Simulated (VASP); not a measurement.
# HfSiO4 (I4_1/amd) in VASP: a series of runs

Runs on HfSiO4. Level: PBE. Tasks: single point.

Program: VASP 6.6.1. These are calculated values, not measurements. Logs are shortened: lines on timing, memory, paths and dates and some standing lists are left out, and cuts for length are marked.

**1. The cell of the first run**

Symmetry: I4_1/amd, No. 141, tetragonal system. The conventional cell has a = 6.415 Å, b = 6.415 Å, c = 5.872 Å, α = 90.00°, β = 90.00°, γ = 90.00°. Hf (site symmetry -4m2) has 8 O at 2.05 to 2.23 Å within 2.7 Å. Within 2.1 Å of Si (site symmetry -4m2) lie 4 O at 1.60 Å. O (site symmetry m) has 1 Si at 1.60 Å and 1 Hf at 2.05 Å within 2.1 Å.

**2. Single point, PBE (10.07 Å³/atom)**

File INCAR:

```
SYSTEM = HfSiO4
ALGO = Normal
EDIFF = 1E-6
ENCUT = 600
GGA = PE
GGA_COMPAT = .FALSE.
ISIF = 2
ISMEAR = 0
LASPH = .TRUE.
LCHARG = .TRUE.
LELF = .TRUE.
LREAL = .FALSE.
LVHAR = .TRUE.
LWAVE = .FALSE.
NBANDS = 50
NELM = 120
PREC = Accurate
SIGMA = 0.02
```

File KPOINTS:

```
k-points
0
G
  6 6 6
  0 0 0
```

File POSCAR:

```
HfSiO4
1.0
   -3.2077333284      3.2077333284      2.9361318250
    3.2077333284     -3.2077333284      2.9361318250
    3.2077333284      3.2077333284     -2.9361318250
Hf Si O
2 2 8
Direct
    0.0000000000      0.0000000000      0.0000000000
    0.7500000000      0.2500000000      0.5000000000
    0.5000000000      0.5000000000      0.0000000000
    0.2500000000      0.7500000000      0.5000000000
    0.1326485808      0.3197159090      0.8129326718
    0.5067832371      0.3197159090      0.1870673282
    0.2432167629      0.9302840910      0.3129326718
    0.6173514192      0.9302840910      0.6870673282
    0.6802840910      0.8673514192      0.1870673282
    0.6802840910      0.4932167629      0.8129326718
    0.0697159090      0.3826485808      0.3129326718
    0.0697159090      0.7567832371      0.6870673282
```

Potentials or basis: VASP PAW PBE potentials, release 64 (Hf_pv, Si, O).

On the command line:

```bash
$ cat potpaw_PBE.64/Hf_pv/POTCAR potpaw_PBE.64/Si/POTCAR potpaw_PBE.64/O/POTCAR > POTCAR
$ mpirun -np 1 vasp_std > vasp.out
```

OUTCAR:

```text
SYSTEM = HfSiO4
   EDIFF = 1E-6
   ENCUT = 600
   GGA = PE
   ISIF = 2
   ISMEAR = 0
   LASPH = .TRUE.
   LREAL = .FALSE.
   NELM = 120
   PREC = Accurate

 ion  position               nearest neighbor table
   1  0.000  0.000  0.000-   8 2.05  11 2.05   7 2.05  12 2.05   6 2.23  10 2.23   9 2.23   5 2.23
                             3 2.94   3 2.94   2 3.53   2 3.53   2 3.53   2 3.53
   2  0.750  0.250  0.500-   5 2.05   9 2.05   6 2.05  10 2.05  12 2.23   7 2.23  11 2.23   8 2.23
                             4 2.94   4 2.94   1 3.53   1 3.53   1 3.53   1 3.53
   3  0.500  0.500  0.000-   6 1.60  10 1.60   9 1.60   5 1.60   1 2.94   1 2.94
   4  0.250  0.750  0.500-   7 1.60  12 1.60  11 1.60   8 1.60   2 2.94   2 2.94
   5  0.133  0.320  0.813-   3 1.60   2 2.05   1 2.23
   6  0.507  0.320  0.187-   3 1.60   2 2.05   1 2.23
   7  0.243  0.930  0.313-   4 1.60   1 2.05   2 2.23
   8  0.617  0.930  0.687-   4 1.60   1 2.05   2 2.23
   9  0.680  0.867  0.187-   3 1.60   2 2.05   1 2.23
  10  0.680  0.493  0.813-   3 1.60   2 2.05   1 2.23
  11  0.070  0.383  0.313-   4 1.60   1 2.05   2 2.23
  12  0.070  0.757  0.687-   4 1.60   1 2.05   2 2.23

  LATTYP: Found a body centered tetragonal cell.
 ALAT       =     6.4154666568
 C/A-ratio  =     0.9153291513

  Lattice vectors:

 A1 = (  -3.2077333284,   3.2077333284,   2.9361318250)
 A2 = (   3.2077333284,  -3.2077333284,   2.9361318250)
 A3 = (   3.2077333284,   3.2077333284,  -2.9361318250)

Analysis of symmetry for initial positions (statically):
=====================================================================
 Subroutine PRICEL returns:
 Original cell was already a primitive cell.

 Routine SETGRP: Setting up the symmetry group for a
 body centered tetragonal supercell.

 Subroutine GETGRP returns: Found 16 space group operations
 (whereof  8 operations were pure point group operations)
 out of a pool of 16 trial point group operations.

The static configuration has the point symmetry D_2d.
 The point group associated with its full space group is D_4h.

Analysis of symmetry for dynamics (positions and initial velocities):
=====================================================================
 Subroutine PRICEL returns:
 Original cell was already a primitive cell.

 Routine SETGRP: Setting up the symmetry group for a
 body centered tetragonal supercell.

 Subroutine GETGRP returns: Found 16 space group operations
 (whereof  8 operations were pure point group operations)
 out of a pool of 16 trial point group operations.

The dynamic configuration has the point symmetry D_2d.
 The point group associated with its full space group is D_4h.

 Subroutine INISYM returns: Found 16 space group operations
 (whereof  8 operations are pure point group operations),
 and found     1 'primitive' translations

----------------------------------------------------------------------------------------

                                     Primitive cell

  volume of cell :     120.8459

  direct lattice vectors                    reciprocal lattice vectors
    -3.207733328  3.207733328  2.936131825     0.000000000  0.155873306  0.170292081
     3.207733328 -3.207733328  2.936131825     0.155873306  0.000000000  0.170292081
     3.207733328  3.207733328 -2.936131825     0.155873306  0.155873306  0.000000000

  length of vectors
     5.403700242  5.403700242  5.403700242     0.230859006  0.230859006  0.220438144

  position of ions in fractional coordinates (direct lattice)
     0.000000000  0.000000000  0.000000000
     0.750000000  0.250000000  0.500000000
     0.500000000  0.500000000  0.000000000
     0.250000000  0.750000000  0.500000000
     0.132648581  0.319715909  0.812932672
     0.506783237  0.319715909  0.187067328
     0.243216763  0.930284091  0.312932672
     0.617351419  0.930284091  0.687067328
     0.680284091  0.867351419  0.187067328
     0.680284091  0.493216763  0.812932672
     0.069715909  0.382648581  0.312932672
     0.069715909  0.756783237  0.687067328

  ion indices of the primitive-cell ions
   primitive index   ion index
                 1           1
                 2           2
                 3           3
                 4           4
                 5           5
                 6           6
                 7           7
                 8           8
                 9           9
                10          10
                11          11
                12          12

----------------------------------------------------------------------------------------

 KPOINTS: k-points

Automatic generation of k-mesh.
 Grid dimensions read from file:
 generate k-points for:    6    6    6

 Generating k-lattice:

  Cartesian coordinates                     Fractional coordinates (reciprocal lattice)
     0.000000000  0.025978884  0.028382014     0.166666667 -0.000000000  0.000000000
     0.025978884  0.000000000  0.028382014    -0.000000000  0.166666667  0.000000000
[... 68 lines left out ...]
 non-spin polarized calculation
 Gauss-broadening in eV      SIGMA  =   0.02
  energy-cutoff  :      600.00
  volume of cell :      120.85
 maximum number of plane-waves:      4062
 NGX is ok and might be reduce to    48
   NGX = 21   NGY = 21   NGZ = 21

 number of electron      76.0000010 magnetization

 Free energy of the ion-electron system (eV)
  ---------------------------------------------------
  ext. energy  EPLUGINS =         0.00000000
  ---------------------------------------------------
  free energy    TOTEN  =      -107.97055645 eV

  energy without entropy =     -107.97055645  energy(sigma->0) =     -107.97055645

 E-fermi :   4.0703     XC(G=0): -11.4289

 val. band max:        3.8680688958   @ k =   0.0000   0.0000   0.0000
 cond. band min:       9.6355560681   @ k =   0.5000   0.5000   0.0000
 fundamental gap:      5.7674871723
 Fermi energy:         4.0703480981

 k-point     1 :       0.0000    0.0000    0.0000
  band No.  band energies     occupation
      1     -25.1334      2.00000
      2     -25.1334      2.00000
      3     -25.0110      2.00000
      4     -24.9897      2.00000
      5     -24.8872      2.00000
      6     -24.8872      2.00000
[... 42 lines left out ...]
     49      13.6287      0.00000
     50      14.2016      0.00000

 k-point     2 :       0.1667   -0.0000    0.0000
  band No.  band energies     occupation
      1     -25.1358      2.00000
      2     -25.1299      2.00000
      3     -25.0077      2.00000
      4     -24.9984      2.00000
      5     -24.8896      2.00000
      6     -24.8852      2.00000
[... 42 lines left out ...]
     49      13.5136      0.00000
     50      14.1435      0.00000

 k-point     3 :       0.3333   -0.0000    0.0000
  band No.  band energies     occupation
      1     -25.1403      2.00000
      2     -25.1177      2.00000
      3     -25.0466      2.00000
      4     -24.9679      2.00000
      5     -24.9019      2.00000
      6     -24.8813      2.00000
[... 42 lines left out ...]
     49      13.7453      0.00000
     50      14.2392      0.00000

 k-point     4 :       0.5000   -0.0000    0.0000
  band No.  band energies     occupation
      1     -25.1426      2.00000
      2     -25.0991      2.00000
      3     -25.0789      2.00000
      4     -24.9368      2.00000
      5     -24.9236      2.00000
      6     -24.8794      2.00000
[... 999 lines left out ...]
 k-point    23 :      -0.3333   -0.3333    0.1667
  band No.  band energies     occupation
      1     -25.1486      2.00000
      2     -25.1349      2.00000
      3     -25.0128      2.00000
      4     -25.0008      2.00000
      5     -24.8874      2.00000
      6     -24.8737      2.00000
[... 42 lines left out ...]
     49      13.7334      0.00000
     50      13.8310      0.00000

 k-point    24 :      -0.1667   -0.3333    0.1667
  band No.  band energies     occupation
      1     -25.1428      2.00000
      2     -25.1384      2.00000
      3     -25.0155      2.00000
      4     -24.9981      2.00000
      5     -24.8834      2.00000
      6     -24.8792      2.00000
[... 42 lines left out ...]
     49      13.5035      0.00000
     50      13.8889      0.00000

 [... further k-points ...]

------------------------ aborting loop because EDIFF is reached ----------------------------------------

  FORCE on cell =-STRESS in cart. coord.  units (eV):
  Direction    XX          YY          ZZ          XY          YZ          ZX
  --------------------------------------------------------------------------------------
  -------------------------------------------------------------------------------------
  Total       16.9603131     16.9603131     17.2591439      0.0000000     -0.0000000      0.0000000
  in kB      224.8600972    224.8600972    228.8220000      0.0000000     -0.0000000      0.0000000
  external PRESSURE =     226.1807315 kB  Pullay stress =       0.0000000 kB

 VOLUME and BASIS-vectors are now :
 -----------------------------------------------------------------------------
  energy-cutoff  :      600.00
  volume of cell :      120.85
      direct lattice vectors                 reciprocal lattice vectors
    -3.207733328  3.207733328  2.936131825     0.000000000  0.155873306  0.170292081
     3.207733328 -3.207733328  2.936131825     0.155873306  0.000000000  0.170292081
     3.207733328  3.207733328 -2.936131825     0.155873306  0.155873306  0.000000000

 POSITION                                       TOTAL-FORCE (eV/Angst)
 -----------------------------------------------------------------------------------
      0.00000      0.00000      0.00000         0.000000     -0.000000     -0.000000
      0.00000      3.20773      1.46807         0.000000     -0.000000     -0.000000
      0.00000      0.00000      2.93613         0.000000      0.000000     -0.000000
      3.20773      0.00000      1.46807         0.000000     -0.000000     -0.000000
      3.20773      2.00761     -1.05868        -0.000000     -0.151032     -0.143079
      0.00000      1.20012      1.87746         0.000000      0.151032     -0.143079
      3.20773     -1.20012      2.52674        -0.000000     -0.151032      0.143079
      3.20773      1.20012      2.52674         0.000000      0.151032      0.143079
      1.20012      0.00000      3.99481         0.151032      0.000000      0.143079
      2.00761      3.20773      1.05868        -0.151032     -0.000000      0.143079
      2.00761      0.00000      0.40939        -0.151032     -0.000000     -0.143079
      4.40786      0.00000      0.40939         0.151032      0.000000     -0.143079
 -----------------------------------------------------------------------------------
    total drift:                               -0.000000     -0.000000      0.000000

  FREE ENERGIE OF THE ION-ELECTRON SYSTEM (eV)
  ---------------------------------------------------
  free  energy   TOTEN  =      -107.9705564482 eV

  energy  without entropy=     -107.9705564482  energy(sigma->0) =     -107.97055645
```

Wall time 7.4 min (1 thread of Oxide Virtual Turin-like, shared host); peak memory 0.39 GiB.

Results:

```yaml
Free_energy: -107.9706 eV
Pressure: 22.6 GPa
Largest_force: 0.208 eV/Å
Band_gap_on_the_k_mesh: 5.77 eV (least direct gap 6.21 eV)
```

Forces in eV/Å, atoms in the order of the input:
```
Hf   0.000  0.000  0.000
Hf   0.000  0.000  0.000
Si   0.000  0.000  0.000
Si   0.000  0.000  0.000
O    0.000 -0.151 -0.143
O    0.000  0.151 -0.143
O    0.000 -0.151  0.143
O    0.000  0.151  0.143
O    0.151  0.000  0.143
O   -0.151  0.000  0.143
O   -0.151  0.000 -0.143
O    0.151  0.000 -0.143
```

Caveat: the cell stands under pressure; spin-orbit coupling is left out, which moves the levels of the heavy elements. A k mesh can miss the band edges.

**3. Single point, PBE (10.40 Å³/atom)**

This run uses another cell than the first one, of 10.40 Å³/atom.

File INCAR:

```
  ALGO = Normal
  EDIFF = 1E-6
  ENCUT = 600
  GGA = PE
  GGA_COMPAT = False
  ISIF = 2
  ISMEAR = 0
  LASPH = True
  LCHARG = False
  LREAL = False
  LWAVE = False
  NBANDS = 50
  NELM = 120
  PREC = Accurate
  SIGMA = 0.02
```

File KPOINTS:

```
k-points
0
Gamma
  6 6 6
```

File POSCAR:

```
HfSiO4
1.0
   -3.2452604464      3.2452604464      2.9631894007
    3.2452604464     -3.2452604464      2.9631894007
    3.2452604464      3.2452604464     -2.9631894007
Hf Si O
2 2 8
Direct
    0.0000000000      0.0000000000      0.0000000000
    0.7500000000      0.2500000000      0.5000000000
    0.5000000000      0.5000000000      0.0000000000
    0.2500000000      0.7500000000      0.5000000000
    0.1333295165      0.3195304093      0.8137991072
    0.5057313021      0.3195304093      0.1862008928
    0.2442686979      0.9304695907      0.3137991072
    0.6166704835      0.9304695907      0.6862008928
    0.6804695907      0.8666704835      0.1862008928
    0.6804695907      0.4942686979      0.8137991072
    0.0695304093      0.3833295165      0.3137991072
    0.0695304093      0.7557313021      0.6862008928
```

Potentials or basis: VASP PAW PBE potentials, release 64 (Hf_pv, Si, O).

On the command line:

```bash
$ cat potpaw_PBE.64/Hf_pv/POTCAR potpaw_PBE.64/Si/POTCAR potpaw_PBE.64/O/POTCAR > POTCAR
$ mpirun -np 1 vasp_std > vasp.out
```

Run time: 7.5 min. Hardware: 1 thread of Oxide Virtual Turin-like, shared host; peak memory 0.39 GiB.

The run converged. Its results:

* Free energy: -108.4170 eV
* Pressure: 13.0 GPa
* Largest force: 0.203 eV/Å
* Band gap on the k mesh: 5.60 eV (least direct gap 6.00 eV)

Forces on the atoms (eV/Å):
```
Hf   0.000  0.000  0.000
Hf   0.000  0.000  0.000
Si   0.000  0.000  0.000
Si   0.000  0.000  0.000
O    0.000 -0.149 -0.138
O    0.000  0.149 -0.138
O    0.000 -0.149  0.138
O    0.000  0.149  0.138
O    0.149  0.000  0.138
O   -0.149  0.000  0.138
O   -0.149  0.000 -0.138
O    0.149  0.000 -0.138
```

Stress tensor (GPa, compression positive):
```
12.92  0.00  0.00
 0.00 12.92  0.00
 0.00  0.00 13.19
```

Levels at points of the mesh, in eV from the valence-band top:
```
           k point  band 34  band 35  band 36  band 37  band 38  band 39  band 40  band 41  band 42  band 43
(0.00, 0.00, 0.00)    -0.65    -0.59    -0.56    -0.56     0.00     6.06     6.32     6.44     6.47     6.47
(0.50, 0.00, 0.00)    -1.17    -0.94    -0.87    -0.30    -0.16     5.92     6.05     6.80     7.01     7.10
(0.50, 0.50, 0.00)    -1.02    -0.97    -0.97    -0.64    -0.64     5.60     5.60     6.73     6.73     6.77
(0.50, 0.50, 0.50)    -1.40    -1.15    -1.15    -0.85    -0.85     6.56     6.56     6.90     6.90     7.03
```

Caveat: the cell stands under pressure; spin-orbit coupling is left out, which moves the levels of the heavy elements. A k mesh can miss the band edges.

**4. Single point, PBE (10.73 Å³/atom)**

This run uses another cell than the first one, of 10.73 Å³/atom.

File INCAR:

```
SYSTEM = HfSiO4
PREC = Accurate
ENCUT = 600
EDIFF = 1E-6
ISMEAR = 0
SIGMA = 0.02
LREAL = .False.
LASPH = .True.
NELM = 120
ALGO = Normal
ISIF = 2
LWAVE = .False.
LCHARG = .False.
GGA = PE
NBANDS = 50
GGA_COMPAT = .False.
```

File KPOINTS:

```
Automatic mesh
0
Gamma
  6 6 6
  0 0 0
```

File POSCAR:

```
HfSiO4
1.0
   -3.2836658509      3.2836658509      2.9866511074
    3.2836658509     -3.2836658509      2.9866511074
    3.2836658509      3.2836658509     -2.9866511074
Hf Si O
2 2 8
Direct
    0.0000000000      0.0000000000      0.0000000000
    0.7500000000      0.2500000000      0.5000000000
    0.5000000000      0.5000000000      0.0000000000
    0.2500000000      0.7500000000      0.5000000000
    0.1339982141      0.3192384378      0.8147597763
    0.5044786615      0.3192384378      0.1852402237
    0.2455213385      0.9307615622      0.3147597763
    0.6160017859      0.9307615622      0.6852402237
    0.6807615622      0.8660017859      0.1852402237
    0.6807615622      0.4955213385      0.8147597763
    0.0692384378      0.3839982141      0.3147597763
    0.0692384378      0.7544786615      0.6852402237
```

On the command line:

```bash
$ cat potpaw_PBE.64/Hf_pv/POTCAR potpaw_PBE.64/Si/POTCAR potpaw_PBE.64/O/POTCAR > POTCAR
$ mpirun -np 1 vasp_std > vasp.out
```

Run time: 7.9 min. Hardware: 1 thread of Oxide Virtual Turin-like, shared host; peak memory 0.39 GiB.

It converged, with:

```
Free energy            : -108.6433 eV
Pressure               : 4.9 GPa
Largest force          : 0.190 eV/Å
Band gap on the k mesh : 5.44 eV (least direct gap 5.80 eV)
```

Forces in eV/Å, atoms in the order of the input:
```
Hf   0.000  0.000  0.000
Hf   0.000  0.000  0.000
Si   0.000  0.000  0.000
Si   0.000  0.000  0.000
O    0.000 -0.139 -0.130
O    0.000  0.139 -0.130
O    0.000 -0.139  0.130
O    0.000  0.139  0.130
O    0.139  0.000  0.130
O   -0.139  0.000  0.130
O   -0.139  0.000 -0.130
O    0.139  0.000 -0.130
```

Stress tensor (GPa, compression positive):
```
4.82 0.00 0.00
0.00 4.82 0.00
0.00 0.00 5.11
```

Levels at points of the mesh, in eV from the valence-band top:
```
           k point  band 35  band 36  band 37  band 38  band 39  band 40  band 41  band 42
(0.00, 0.00, 0.00)    -0.58    -0.58    -0.56     0.00     5.83     6.12     6.20     6.25
(0.50, 0.00, 0.00)    -0.94    -0.83    -0.27    -0.19     5.71     5.85     6.59     6.77
(0.50, 0.50, 0.00)    -0.93    -0.93    -0.61    -0.61     5.44     5.44     6.54     6.54
(0.50, 0.50, 0.50)    -1.11    -1.11    -0.87    -0.87     6.31     6.31     6.63     6.63
```

Caveat: the cell stands under pressure; spin-orbit coupling is left out, which moves the levels of the heavy elements. A k mesh can miss the band edges.

**5. Overview**

```tsv
cell	gap on the mesh (eV)	pressure (GPa)	largest force (eV/Å)
a = 5.404 Å, angles 107.2, 107.2, 114.2°, 12 atoms, atomic positions A	5.77	22.6	0.21
a = 5.463 Å, angles 107.1, 107.1, 114.3°, 12 atoms, atomic positions B	5.60	13.0	0.20
a = 5.521 Å, angles 107.0, 107.0, 114.5°, 12 atoms, atomic positions C	5.44	4.9	0.19
```

Alike in all rows: task single point; level PBE; potentials or basis VASP PAW PBE potentials, release 64 (Hf_pv, Si, O); no spin polarisation; k mesh 6 × 6 × 6; cutoff (eV) 600; smearing gaussian 0.02 eV.

Caveats: the cell stands under pressure; spin-orbit coupling is left out, which moves the levels of the heavy elements.

Absolute energies hang on the potentials; compare differences alone.
